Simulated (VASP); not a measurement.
Input of a VASP 6.6.1 run:

INCAR

```
SYSTEM = SnO
PREC = Accurate ; ENCUT = 520
EDIFF = 1E-6 ; ISMEAR = 0
SIGMA = 0.15 ; LREAL = .False.
LASPH = .True. ; NELM = 60
ALGO = Fast ; ISIF = 2
LWAVE = .False. ; LCHARG = .False.
GGA = PS ; NBANDS = 28
```

Contents of KPOINTS:

```
regular mesh
0
Gamma
  12 12 10
  0 0 0
```

Contents of POSCAR:

```
SnO
1.0
    3.4825869220      0.0000000000      0.0000000000
    0.0000000000      3.4825869220      0.0000000000
    0.0000000000      0.0000000000      5.2155221744
Sn O
2 2
Direct
    0.0000000000      0.5000000000      0.2425296443
    0.5000000000      0.0000000000      0.7574703557
    0.0000000000      0.0000000000      0.0000000000
    0.5000000000      0.5000000000      0.0000000000
```

Potentials or basis: VASP PAW PBE potentials, release 64 (Sn_d, O).

Command:

```sh
$ cat potpaw_PBE.64/Sn_d/POTCAR potpaw_PBE.64/O/POTCAR > POTCAR
$ mpirun -np 1 vasp_std > vasp.out
```

(1) Predict the largest force.

(2) What does it give for the band gap on the k mesh?

(3) Predict the pressure.

Answers

(1) 0.082 eV/Å.

(2) zero (bands 20 and 21 overlap by 0.83 eV).

(3) 13.3 GPa.

Caveat: the stress differs along the axes, from -1 to 20 GPa; the PAW data sets were made with another functional, which shifts forces and pressure a little; spin-orbit coupling is left out, which moves the levels of the heavy elements.

Run time: the PBEsol single point behind this (4 atoms in its input) took 5.1 min of wall time on one MPI rank of virtual AMD Turin. The host was shared with other jobs.
